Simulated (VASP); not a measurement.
# Ni (Fm-3m) in VASP: a series of runs

Runs on Ni. Level: PBE. Tasks: single point, relaxation of cell and atoms.

Everything below comes from runs of VASP 6.6.1. Logs are shortened: lines on timing, memory, paths and dates and some standing lists are left out, and cuts for length are marked.

### Step 1. The cell of the first run

It takes space group Fm-3m (No. 225, cubic). The conventional cell has a = 3.519 Å, b = 3.519 Å, c = 3.519 Å, α = 90.00°, β = 90.00°, γ = 90.00°. Within 3.3 Å of Ni (site symmetry m-3m) lie 12 Ni at 2.49 Å.

### Step 2. Single point, PBE, collinear spin, ferromagnetic start

INCAR reads:

```
ALGO     = Normal         # electronic algorithm
EDIFF    = 1E-6           # SCF threshold, eV
ENCUT    = 520            # plane-wave cutoff, eV
GGA      = PE             # functional
ISIF     = 2              # what is computed and relaxed
ISMEAR   = 1              # smearing method
ISPIN    = 2              # spin polarisation
LASPH    = T              # aspherical terms in the spheres
LCHARG   = F              # write CHGCAR
LMAXMIX  = 4              # l up to which the mixer works
LORBIT   = 11             # projections on sites
LREAL    = F              # projectors in reciprocal space
LWAVE    = F              # write WAVECAR
MAGMOM   = 0.65           # initial moments
NBANDS   = 15             # bands
NELM     = 150            # most SCF steps
PREC     = Accurate       # precision mode
SIGMA    = 0.1            # smearing width, eV
```

KPOINTS reads:

```
k-points
0
Gamma
  24 24 24
```

POSCAR reads:

```
Ni
1.0
    0.0000000000      1.7595263847      1.7595263847
    1.7595263847      0.0000000000      1.7595263847
    1.7595263847      1.7595263847      0.0000000000
Ni
1
Direct
    0.0000000000      0.0000000000      0.0000000000
```

Potentials or basis: VASP PAW PBE potentials, release 64 (Ni).

Command:

```
> cat potpaw_PBE.64/Ni/POTCAR > POTCAR
> mpirun -np 1 vasp_std > vasp.out
```

OUTCAR:

```text
EDIFF = 1E-6
   ENCUT = 520
   GGA = PE
   ISIF = 2
   ISMEAR = 1
   ISPIN = 2
   LASPH = T
   LORBIT = 11
   LREAL = F
   NELM = 150
   PREC = Accurate

 ion  position               nearest neighbor table
   1  0.000  0.000  0.000-

  LATTYP: Found a face centered cubic cell.
 ALAT       =     3.5190527694

  Lattice vectors:

 A1 = (   0.0000000000,   1.7595263847,   1.7595263847)
 A2 = (   1.7595263847,   0.0000000000,   1.7595263847)
 A3 = (   1.7595263847,   1.7595263847,   0.0000000000)

Analysis of symmetry for initial positions (statically):
=====================================================================
 Subroutine PRICEL returns:
 Original cell was already a primitive cell.

 Routine SETGRP: Setting up the symmetry group for a
 face centered cubic supercell.

 Subroutine GETGRP returns: Found 48 space group operations
 (whereof 48 operations were pure point group operations)
 out of a pool of 48 trial point group operations.

The static configuration has the point symmetry O_h .

Analysis of symmetry for dynamics (positions and initial velocities):
=====================================================================
 Subroutine PRICEL returns:
 Original cell was already a primitive cell.

 Routine SETGRP: Setting up the symmetry group for a
 face centered cubic supercell.

 Subroutine GETGRP returns: Found 48 space group operations
 (whereof 48 operations were pure point group operations)
 out of a pool of 48 trial point group operations.

The dynamic configuration has the point symmetry O_h .

Analysis of structural, dynamic, and magnetic symmetry:
=====================================================================
 Subroutine PRICEL returns:
 Original cell was already a primitive cell.

 Routine SETGRP: Setting up the symmetry group for a
 face centered cubic supercell.

 Subroutine GETGRP returns: Found 48 space group operations
 (whereof 48 operations were pure point group operations)
 out of a pool of 48 trial point group operations.

The overall configuration has the point symmetry O_h .

 Subroutine INISYM returns: Found 48 space group operations
 (whereof 48 operations are pure point group operations),
 and found     1 'primitive' translations

----------------------------------------------------------------------------------------

                                     Primitive cell

  volume of cell :      10.8948

  direct lattice vectors                    reciprocal lattice vectors
     0.000000000  1.759526385  1.759526385    -0.284167378  0.284167378  0.284167378
     1.759526385  0.000000000  1.759526385     0.284167378 -0.284167378  0.284167378
     1.759526385  1.759526385  0.000000000     0.284167378  0.284167378 -0.284167378

  length of vectors
     2.488346077  2.488346077  2.488346077     0.492192337  0.492192337  0.492192337

  position of ions in fractional coordinates (direct lattice)
     0.000000000  0.000000000  0.000000000

  ion indices of the primitive-cell ions
   primitive index   ion index
                 1           1

----------------------------------------------------------------------------------------

 KPOINTS: k-points

Automatic generation of k-mesh.
 Grid dimensions read from file:
 generate k-points for:   24   24   24

 Generating k-lattice:

  Cartesian coordinates                     Fractional coordinates (reciprocal lattice)
    -0.011840307  0.011840307  0.011840307     0.041666667  0.000000000  0.000000000
     0.011840307 -0.011840307  0.011840307     0.000000000  0.041666667  0.000000000
     0.011840307  0.011840307 -0.011840307     0.000000000  0.000000000  0.041666667

  Length of vectors
     0.020508014  0.020508014  0.020508014

  Shift w.r.t. Gamma in fractional coordinates (k-lattice)
     0.000000000  0.000000000  0.000000000

 Subroutine IBZKPT returns following result:
 ===========================================

 Found    413 irreducible k-points:

 Following reciprocal coordinates:
            Coordinates               Weight
  0.000000  0.000000  0.000000      1.000000
  0.041667  0.000000  0.000000      8.000000
  0.083333  0.000000  0.000000      8.000000
  0.125000  0.000000  0.000000      8.000000
  0.166667  0.000000  0.000000      8.000000
  0.208333  0.000000  0.000000      8.000000
[... 16 lines left out ...]
  0.416667  0.041667  0.000000     24.000000
  0.458333  0.041667  0.000000     24.000000
 [... further k-points ...]
   k-points           NKPTS =    413   k-points in BZ     NKDIM =    413   number of bands    NBANDS=     15
   number of dos      NEDOS =    301   number of ions     NIONS =      1
   total plane-waves  NPLWV =   8000
   dimension x,y,z NGX =    20 NGY =   20 NGZ =   20
   dimension x,y,z NGXF=    40 NGYF=   40 NGZF=   40
   ions per type =               1
   NGX,Y,Z   is equivalent  to a cutoff of  13.36, 13.36, 13.36 a.u.
   NGXF,Y,Z  is equivalent  to a cutoff of  26.72, 26.72, 26.72 a.u.
 SYSTEM =  unknown system
   PREC   = accura    normal or accurate (medium, high low for compatibility)
   ISTART =      0    job   : 0-new  1-cont  2-samecut
   ICHARG =      2    charge: 1-file 2-atom 10-const
   ISPIN  =      2    spin polarized calculation?
   LNONCOLLINEAR =      F non collinear calculations
   LSORBIT =      F    spin-orbit coupling
   LASPH  =      T    aspherical Exc in radial PAW
   ENCUT  =  520.0 eV  38.22 Ry    6.18 a.u.   4.63  4.63  4.63*2*pi/ulx,y,z
   NELM   =    150;   NELMIN=  2; NELMDL= -5     # of ELM steps
   EDIFF  = 0.1E-05   stopping-criterion for ELM
   LREAL  =      F    real-space projection
   EDIFFG = 0.1E-04   stopping-criterion for IOM
   NSW    =      0    number of steps for IOM
   IBRION =     -1    ionic relax: 0-MD 1-quasi-New 2-CG
   NFREE  =      0    steps in history (QN), initial steepest desc. (CG)
   ISIF   =      2    stress and relaxation
   ISYM   =      2    0-nonsym 1-usesym 2-fastsym
   POTIM  = 0.5000    time-step for ionic-motion
   TEBEG  =    0.0;   TEEND  =   0.0 temperature during run
   PSTRESS=    0.0 pullay stress
   NELECT =      10.0000    total number of electrons
   NUPDOWN=      -1.0000    fix difference up-down
   EMIN   =  10.00;   EMAX   =-10.00  energy-range for DOS
   EFERMI =   0.00;   METHOD = LEGACY
   ISMEAR =     1;   SIGMA  =   0.10  broadening in eV -4-tet -1-fermi 0-gaus
   EFERMI_NEDOS =   21; number of points for ismear=-14 and -15
   IALGO  =     38    algorithm
   IMIX   =      4    mixing-type and parameters
     AMIX     =   0.40;   BMIX     =  1.00
     AMIX_MAG =   1.60;   BMIX_MAG =  1.00
  volume/ion in A,a.u.               =      10.89        73.52
  Fermi-wavevector in a.u.,A,eV,Ry     =   1.590996  3.006546 34.439989  2.531268
  Thomas-Fermi vector in A             =   2.689604
   LORBIT       =     11    0 simple, 1 ext, 2 COOP (PROOUT), +10 PAW based schemes
   GGA     = PE    functional components
   LHFCALC =     F    Hartree Fock is set to
   AEXX    =    0.0000 exact exchange contribution
   IVDW    =     0    specifies the selected vdW correction
   LEPSILON=     F    determine dielectric tensor
   LRPA    =     F    only Hartree local field effects (RPA)
 spin polarized calculation
 Methfessel and Paxton  Order N= 1 SIGMA  =   0.10
  energy-cutoff  :      520.00
  volume of cell :       10.89
 maximum number of plane-waves:       305
   NGX =  9   NGY =  9   NGZ =  9

 number of electron      10.0000009 magnetization       0.6479689

 Free energy of the ion-electron system (eV)
  ---------------------------------------------------
  ext. energy  EPLUGINS =         0.00000000
  ---------------------------------------------------
  free energy    TOTEN  =        -5.47010681 eV

  energy without entropy =       -5.47057526  energy(sigma->0) =       -5.47026296

 E-fermi :   9.3676     XC(G=0): -13.2478

 val. band max:        9.3670050479   @ k =   0.5000   0.1667   0.0833
 cond. band min:       9.3715613848   @ k =   0.4167   0.4167   0.0000
 fundamental gap:      0.0045563369
 Fermi energy:         9.3675630025

 spin component 1

 k-point     1 :       0.0000    0.0000    0.0000
  band No.  band energies     occupation
      1       0.3562      1.00000
      2       6.9071      1.00000
      3       6.9071      1.00000
      4       6.9071      1.00000
      5       8.0907      1.00000
      6       8.0907      1.00000
      7      33.0714      0.00000
      8      36.9196      0.00000
      9      36.9196      0.00000
     10      36.9196      0.00000
     11      39.8486      0.00000
     12      39.8486      0.00000
     13      39.8486      0.00000
     14      42.8228      0.00000
     15      49.0986      0.00000

 k-point     2 :       0.0417    0.0000    0.0000
  band No.  band energies     occupation
      1       0.4242      1.00000
      2       6.8895      1.00000
      3       6.9225      1.00000
      4       6.9225      1.00000
      5       8.0840      1.00000
      6       8.0840      1.00000
      7      32.8797      0.00000
      8      35.8569      0.00000
      9      36.7413      0.00000
     10      36.7413      0.00000
     11      40.1067      0.00000
     12      40.1067      0.00000
     13      40.6077      0.00000
     14      43.3320      0.00000
     15      48.3191      0.00000
[... 365 lines left out ...]
      3       7.0133      1.00000
      4       7.6638      1.00000
      5       8.6618      1.00000
      6       8.7999      1.00000
      7      17.0770      0.00000
      8      31.5572      0.00000
      9      32.9463      0.00000
     10      34.3088      0.00000
     11      37.4962      0.00000
     12      38.5676      0.00000
     13      43.1230      0.00000
     14      51.1924      0.00000
     15      53.9472      0.00000

 k-point    24 :       0.4583    0.0417    0.0000
  band No.  band energies     occupation
      1       4.5075      1.00000
      2       6.9209      1.00000
      3       6.9782      1.00000
      4       8.1117      1.00000
      5       8.7227      1.00000
      6       9.1734      1.00960
      7      15.7819      0.00000
      8      31.3590      0.00000
      9      33.1003      0.00000
     10      33.8057      0.00000
     11      37.5065      0.00000
     12      38.0049      0.00000
     13      43.3539      0.00000
     14      52.9036      0.00000
     15      55.0172      0.00000

 [... further k-points ...]

 spin component 2

 k-point     1 :       0.0000    0.0000    0.0000
  band No.  band energies     occupation
      1       0.3211      1.00000
      2       7.6900      1.00000
      3       7.6900      1.00000
      4       7.6900      1.00000
      5       8.6897      1.00000
      6       8.6897      1.00000
      7      32.9038      0.00000
      8      36.9001      0.00000
      9      36.9001      0.00000
     10      36.9001      0.00000
     11      39.9547      0.00000
     12      39.9547      0.00000
     13      39.9547      0.00000
     14      42.7002      0.00000
     15      49.3044      0.00000

 k-point     2 :       0.0417    0.0000    0.0000
  band No.  band energies     occupation
      1       0.3892      1.00000
      2       7.6699      1.00000
      3       7.7061      1.00000
      4       7.7061      1.00000
      5       8.6825      1.00000
      6       8.6825      1.00000
      7      32.7336      0.00000
      8      35.8530      0.00000
      9      36.7372      0.00000
     10      36.7372      0.00000
     11      40.1950      0.00000
     12      40.1950      0.00000
     13      40.6543      0.00000
     14      43.2371      0.00000
     15      48.5001      0.00000
[... 365 lines left out ...]
      3       7.6622      1.00000
      4       7.9605      1.00000
      5       9.4283      0.07682
      6       9.4759     -0.03173
      7      17.3813      0.00000
      8      31.4342      0.00000
      9      33.0353      0.00000
     10      34.4089      0.00000
     11      37.5161      0.00000
     12      38.6057      0.00000
     13      43.2165      0.00000
     14      51.3144      0.00000
     15      54.0169      0.00000

 k-point    24 :       0.4583    0.0417    0.0000
  band No.  band energies     occupation
      1       4.9212      1.00000
      2       7.5452      1.00000
      3       7.6188      1.00000
      4       8.4063      1.00000
      5       9.4998     -0.03418
      6       9.7037     -0.00001
      7      16.1565      0.00000
      8      31.2338      0.00000
      9      33.1863      0.00000
     10      33.8971      0.00000
     11      37.5332      0.00000
     12      38.0479      0.00000
     13      43.4702      0.00000
     14      53.0697      0.00000
     15      55.4649      0.00000

 [... further k-points ...]

------------------------ aborting loop because EDIFF is reached ----------------------------------------

  FORCE on cell =-STRESS in cart. coord.  units (eV):
  Direction    XX          YY          ZZ          XY          YZ          ZX
  --------------------------------------------------------------------------------------
  -------------------------------------------------------------------------------------
  Total       -0.0021978     -0.0021978     -0.0021978      0.0000000      0.0000000     -0.0000000
  in kB       -0.3232001     -0.3232001     -0.3232001      0.0000000      0.0000000     -0.0000000
  external PRESSURE =      -0.3232001 kB  Pullay stress =       0.0000000 kB

 VOLUME and BASIS-vectors are now :
 -----------------------------------------------------------------------------
  energy-cutoff  :      520.00
  volume of cell :       10.89
      direct lattice vectors                 reciprocal lattice vectors
     0.000000000  1.759526385  1.759526385    -0.284167378  0.284167378  0.284167378
     1.759526385  0.000000000  1.759526385     0.284167378 -0.284167378  0.284167378
     1.759526385  1.759526385  0.000000000     0.284167378  0.284167378 -0.284167378

 POSITION                                       TOTAL-FORCE (eV/Angst)
 -----------------------------------------------------------------------------------
      0.00000      0.00000      0.00000         0.000000      0.000000      0.000000
 -----------------------------------------------------------------------------------
    total drift:                               -0.000000     -0.000000     -0.000000

  FREE ENERGIE OF THE ION-ELECTRON SYSTEM (eV)
  ---------------------------------------------------
  free  energy   TOTEN  =        -5.4701068053 eV

  energy  without entropy=       -5.4705752582  energy(sigma->0) =       -5.47026296

 total charge

# of ion       s       p       d       tot
------------------------------------------
    1        0.498   0.497   8.312   9.307

 magnetization (x)

# of ion       s       p       d       tot
------------------------------------------
    1       -0.006  -0.025   0.692   0.661
```

It took 78 s on 1 thread of AMD EPYC 9R45 (Zen 5), shared host; peak memory 0.17 GiB.

Results:

```
Free energy                                           : -5.4701 eV
Pressure                                              : 0.0 GPa
Net moment                                            : 0.65 μB per cell
Site moments                                          : Ni +0.66 μB
Valence electrons inside the program's atomic spheres : Ni 9.31
```

### Step 3. Relaxation of cell and atoms, PBE, collinear spin, ferromagnetic start

INCAR reads:

```
SYSTEM = Ni
  PREC = Accurate
  ENCUT = 600
  EDIFF = 1E-6
  ISMEAR = 1
  SIGMA = 0.1
  LREAL = .FALSE.
  LASPH = .TRUE.
  NELM = 150
  ALGO = Normal
  ISIF = 3
  LWAVE = .FALSE.
  LCHARG = .FALSE.
  ISPIN = 2
  MAGMOM = 0.65
  LORBIT = 11
  LMAXMIX = 4
  GGA = PE
  IBRION = 2
  NSW = 80
  EDIFFG = -0.005
```

KPOINTS reads:

```
Automatic mesh
0
G
  24 24 24
  0 0 0
```

POSCAR reads:

```
Ni
1.0
    0.0000000000      1.7600000000      1.7600000000
    1.7600000000      0.0000000000      1.7600000000
    1.7600000000      1.7600000000      0.0000000000
Ni
1
Direct
    0.0000000000      0.0000000000      0.0000000000
```

Potentials or basis: VASP PAW PBE potentials, release 64 (Ni).

Command:

```
> cat potpaw_PBE.64/Ni/POTCAR > POTCAR
> mpirun -np 1 vasp_std > vasp.out
```

Wall time 81 s (1 thread of AMD EPYC 9R45 (Zen 5), shared host); peak memory 0.17 GiB.

Results (log left out):

| Item | Value |
| --- | --- |
| Free energy | -5.4698 eV |
| Relaxed volume | 10.88 Å³/atom |
| Relaxed cell | a = 2.488 Å, b = 2.488 Å, c = 2.488 Å, α = 60.00°, β = 60.00°, γ = 60.00° |
| Space group after relaxing (to 0.1 Å) | Fm-3m (No. 225) |
| Energy gained by relaxing | 0.0 meV/atom |
| Ionic steps | 3 |
| Pressure after relaxing | 0.0 GPa |
| Net moment | 0.65 μB per cell |
| Site moments | Ni +0.66 μB |
| Valence electrons inside the program's atomic spheres | Ni 9.31 |

Final structure:
```
Ni
1.0
     0.00000    1.75897    1.75897
     1.75897    0.00000    1.75897
     1.75897    1.75897    0.00000
Ni
1
Direct
  0.00000 0.00000 0.00000
```

Levels at points of the mesh, in eV from the Fermi level:
Spin up:
| k point | band 3 | band 4 | band 5 | band 6 | band 7 | band 8 |
| --- | --- | --- | --- | --- | --- | --- |
| (0.00, 0.00, 0.00) | -2.46 | -2.46 | -1.28 | -1.28 | 23.71 | 27.57 |
| (0.50, 0.00, 0.00) | -2.44 | -0.63 | -0.63 | -0.30 | 5.64 | 22.20 |
| (0.50, 0.50, 0.00) | -0.57 | -0.51 | -0.51 | 2.44 | 9.20 | 14.81 |
Spin down:
| k point | band 2 | band 3 | band 4 | band 5 | band 6 | band 7 | band 8 | band 9 |
| --- | --- | --- | --- | --- | --- | --- | --- | --- |
| (0.00, 0.00, 0.00) | -1.68 | -1.68 | -1.68 | -0.68 | -0.68 | 23.54 | 27.55 | 27.55 |
| (0.50, 0.00, 0.00) | -1.80 | -1.80 | -0.36 | 0.15 | 0.15 | 6.08 | 22.06 | 24.74 |
| (0.50, 0.50, 0.00) | -3.58 | 0.05 | 0.39 | 0.39 | 2.40 | 9.45 | 14.82 | 14.82 |
